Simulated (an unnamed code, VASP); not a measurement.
As in VASP and in the unnamed code

```
As
1.0
    -1.66758    1.66758    1.66758
     1.66758   -1.66758    1.66758
     1.66758    1.66758   -1.66758
As
1
Direct
  0.00000 0.00000 0.00000
```

Alike in both runs: task single point; functional LDA; k mesh 15 × 15 × 15; occupations fermi-dirac, width 0.1 eV; no spin polarisation.

|  | VASP | unnamed code |
| --- | --- | --- |
| version | VASP 6.6.1 | unnamed code |
| potentials or method | VASP PAW LDA potentials, release 64 (As), cutoff 520 eV | plane waves (420 eV) with PAW, scalar-relativistic |
| valence electrons in the cell | 5 | 15 |

VASP gave:

* pressure (GPa): -3.2

Task: What did the unnamed code give for the same quantities?

Result: Pressure (GPa): -3.5.

LDA's correlation is that of Perdew and Zunger in VASP and of Perdew and Wang (1992) in the unnamed code. VASP's potentials hold 5 valence electrons a cell and the unnamed code's 15, so a difference there can come from the potentials and not from the codes.

Cost of the runs:

|  | VASP | unnamed code |
| --- | --- | --- |
| wall time | not given | 0.84 s |
| run on | 1 core | 2 threads |
| processor | AMD EPYC 7R43 (Zen 3) | Arm Neoverse V1 |
| launch command | `mpirun -np 1 vasp_std > vasp.out` | not recorded |

Each time is that of a single run on a shared host, so it is rough. A run may also have computed things that aren't shown. The unnamed code was a development build. These times show the scale of the cost.
